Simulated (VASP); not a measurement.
Here is a VASP 6.6.1 calculation.

Contents of INCAR:

```
SYSTEM = BeRh3
ALGO = Normal
EDIFF = 1E-6
ENCUT = 600
GGA = RP
GGA_COMPAT = .FALSE.
ISIF = 2
ISMEAR = -1
LASPH = .TRUE.
LCHARG = .FALSE.
LREAL = .FALSE.
LWAVE = .FALSE.
NBANDS = 32
NELM = 120
PREC = Accurate
SIGMA = 0.1077
```

File KPOINTS:

```
k-points
0
G
  5 5 5
  0 0 0
```

The input POSCAR:

```
BeRh3
1.0
    3.6900140000      0.0000000000      0.0000000000
    0.0000000000      3.6900140000      0.0000000000
    0.0000000000      0.0000000000      3.6900140000
Rh Be
3 1
Direct
    0.0000000000      0.5000000000      0.5000000000
    0.5000000000      0.0000000000      0.5000000000
    0.5000000000      0.5000000000      0.0000000000
    0.0000000000      0.0000000000      0.0000000000
```

Potentials or basis: VASP PAW PBE potentials, release 64 (Rh_pv, Be).

The run is started by

```console
$ cat potpaw_PBE.64/Rh_pv/POTCAR potpaw_PBE.64/Be/POTCAR > POTCAR
$ mpirun -np 1 vasp_std > vasp.out
```

Problem. Predict the band gap on the k mesh.

Solution. Zero (an odd number of electrons rules out a gap without spin polarisation).

Problem. Estimate the pressure.

Solution. 11.8 GPa.

Caveat: the cell stands under pressure; the PAW data sets were made with another functional, which shifts forces and pressure a little.

Cost: the RPBE single point behind this (4 atoms in its input) took 19 s of wall time on one MPI rank of Intel Xeon 8481C. The host was shared with other jobs, which can slow a run.
